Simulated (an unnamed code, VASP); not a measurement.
**Mg3Sb2: VASP beside the unnamed code**

File INCAR:

```
ALGO     = Normal         # electronic algorithm
EDIFF    = 1E-6           # SCF threshold, eV
ENCUT    = 600            # plane-wave cutoff, eV
GGA      = PS             # functional
GGA_COMPAT= F            
ISIF     = 2              # what is computed and relaxed
ISMEAR   = -1             # smearing method
LASPH    = T              # aspherical terms in the spheres
LCHARG   = F              # write CHGCAR
LREAL    = F              # projectors in reciprocal space
LWAVE    = F              # write WAVECAR
NBANDS   = 16             # bands
NELM     = 120            # most SCF steps
PREC     = Accurate       # precision mode
SIGMA    = 0.05           # smearing width, eV
```

File KPOINTS:

```
k-points
0
Gamma
  7 7 4
```

POSCAR

```
Mg3Sb2
1.0
    4.4884635501      0.0000000000      0.0000000000
   -2.2442317751      3.8871234583      0.0000000000
    0.0000000000      0.0000000000      7.0961217715
Sb Mg
2 3
Direct
    0.6666666667      0.3333333333      0.7650000000
    0.3333333333      0.6666666667      0.2350000000
    0.0000000000      0.0000000000      0.0000000000
    0.6666666667      0.3333333333      0.3700000000
    0.3333333333      0.6666666667      0.6300000000
```

The input input.yaml:

```yaml
crystal:
  lattice:
    - [4.4884635501, 0.0, 0.0]
    - [-2.2442317751, 3.8871234583, 0.0]
    - [0.0, 0.0, 7.0961217715]
  atoms:
    - { symbol: Sb, position: [0.6666666667, 0.3333333333, 0.765] }
    - { symbol: Sb, position: [0.3333333333, 0.6666666667, 0.235] }
    - { symbol: Mg, position: [0.0, 0.0, 0.0] }
    - { symbol: Mg, position: [0.6666666667, 0.3333333333, 0.37] }
    - { symbol: Mg, position: [0.3333333333, 0.6666666667, 0.63] }
kpoints:
  mp_grid: { grid: [7, 7, 4] }
scf:
  occupations: { method: fermi_dirac, width: 0.05 }
hamiltonian:
  xc: pbesol
  pseudopotentials: { kind: all_electron, lapw: { basis_error: 0.001 } }
output:
  forces: true
  stress: true
  eigenvalues: true
```

Change from the starting cell: volume scaled by 0.94.

Alike in both runs: task single point; functional PBEsol; k mesh 7 × 7 × 4; occupations fermi-dirac, width 0.05 eV; no spin polarisation.

|  | VASP | unnamed code |
| --- | --- | --- |
| version | VASP 6.6.1 | unnamed code |
| potentials or method | VASP PAW PBE potentials, release 64 (Sb, Mg), cutoff 600 eV | all-electron LAPW, scalar-relativistic |

The unnamed code gave:

- gap on the k mesh at the Fermi level (eV): 0.39
- least direct gap on the mesh (eV): 1.45
- pressure (GPa): 2.6
- traceless stress, the component that is largest in VASP (GPa): 0.45
- rms of the force components (eV/Å): 0.256

Problem. What did VASP give for the same quantities?

Solution. gap on the k mesh at the Fermi level (eV): 0.37; least direct gap on the mesh (eV): 1.44; pressure (GPa): 2.8; traceless stress, the component that is largest in VASP (GPa): 0.46; rms of the force components (eV/Å): 0.267.

VASP's potentials were made for PBE, not for PBEsol. Atom by atom the forces differ by 0.011 eV/Å (rms over components). The unnamed code ran all-electron here, and VASP with PAW potentials.

Spin-orbit coupling is off throughout.

Time and hardware:

|  | VASP | unnamed code |
| --- | --- | --- |
| wall time | not given | 7.7 s |
| run on | 1 core | 4 threads |
| processor | Intel Xeon Platinum 8175M (Skylake/Cascade Lake) | Arm Neoverse V1 |
| launch command | `mpirun -np 1 vasp_std > vasp.out` | `dft run input.yaml --threads 4 --pin off --max-ram 12288MiB --backend cpu --events-out ev --progress --plain --runs-dir out` |

Each time is that of a single run on a shared host, so it is rough. A run may also have computed things that aren't shown. The unnamed code was a development build.
